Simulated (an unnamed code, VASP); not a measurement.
# One calculation of RuCl2, two programs

The input INCAR:

```
SYSTEM = RuCl2
PREC = Accurate
ENCUT = 520
EDIFF = 1E-6
ISMEAR = 0
SIGMA = 0.05
LREAL = .False.
LASPH = .True.
NELM = 100
ALGO = Normal
ISIF = 2
LWAVE = .False.
LCHARG = .True.
GGA = PE
LELF = .True.
LVHAR = .True.
NBANDS = 21
```

The input KPOINTS:

```
Automatic mesh
0
Gamma
  12 12 6
  0 0 0
```

POSCAR

```
RuCl2
1.0
    3.5991493021      0.0000000000      0.0000000000
   -1.7995746510      3.1169547276      0.0000000000
    0.0000000000      0.0000000000      6.3422699910
Ru Cl
1 2
Direct
    0.0000000000      0.0000000000      0.0000000000
    0.3333333333      0.6666666667      0.2053397666
    0.6666666667      0.3333333333      0.8072740137
```

Input for the unnamed code:

```yaml
crystal:
  lattice:
    - [3.5991493021, 0.0, 0.0]
    - [-1.799574651, 3.1169547276, 0.0]
    - [0.0, 0.0, 6.342269991]
  atoms:
    - { symbol: Ru, position: [0.0, 0.0, 0.0] }
    - { symbol: Cl, position: [0.3333333333, 0.6666666667, 0.2053397666] }
    - { symbol: Cl, position: [0.6666666667, 0.3333333333, 0.8072740137] }
basis:
  ecutwfc: 420
  ecutrho_ratio: 4
kpoints:
  mp_grid: { grid: [12, 12, 6] }
hamiltonian:
  xc: pbe
scf:
  occupations: { method: gaussian, width: 0.05 }
output:
  forces: true
  stress: true
  eigenvalues: true
  write_density: true
  write_potential: true
  elf: true
  volumetric_format: npy
```

Alike in both runs: task single point; functional PBE; k mesh 12 × 12 × 6; occupations gaussian, width 0.05 eV; no spin polarisation.

|  | VASP | unnamed code |
| --- | --- | --- |
| version | VASP 6.6.1 | unnamed code |
| potentials or method | VASP PAW PBE potentials, release 64 (Ru_pv, Cl), cutoff 520 eV | scalar-relativistic, plane waves, PAW |
| valence electrons in the cell | 28 | 30 |

|  | VASP | unnamed code | unnamed code less VASP |
| --- | --- | --- | --- |
| gap on the k mesh at the Fermi level (eV) | 1.05 | 1.05 | -0.003 |
| least direct gap on the mesh (eV) | 1.05 | 1.05 | -0.003 |
| pressure (GPa) | -1.7 | -1.6 | +0.08 |
| traceless stress, the component that is largest in VASP (GPa) | -0.30 | -0.31 | -0.009 |
| rms of the force components (eV/Å) | 0.177 | 0.178 | +0.0004 |

Atom by atom the forces differ by 0.002 eV/Å (rms over components). VASP's potentials hold 28 valence electrons a cell and the unnamed code's 30, so a difference there can come from the potentials and not from the codes.

Run times:

|  | unnamed code | VASP |
| --- | --- | --- |
| wall time | 7.4 s | not given |
| run on | 2 threads | 1 core |
| processor | Arm Neoverse V2 | virtual AMD Turin |
| launch command | `dft run input.yaml --threads 2 --pin off --max-ram 2662MiB --backend cpu --events-out ev --progress --plain --runs-dir out` | `mpirun -np 1 vasp_std > vasp.out` |

Each time is that of a single run on a shared host, so it is rough. A time includes anything else that the run computed. The unnamed code was a development build.
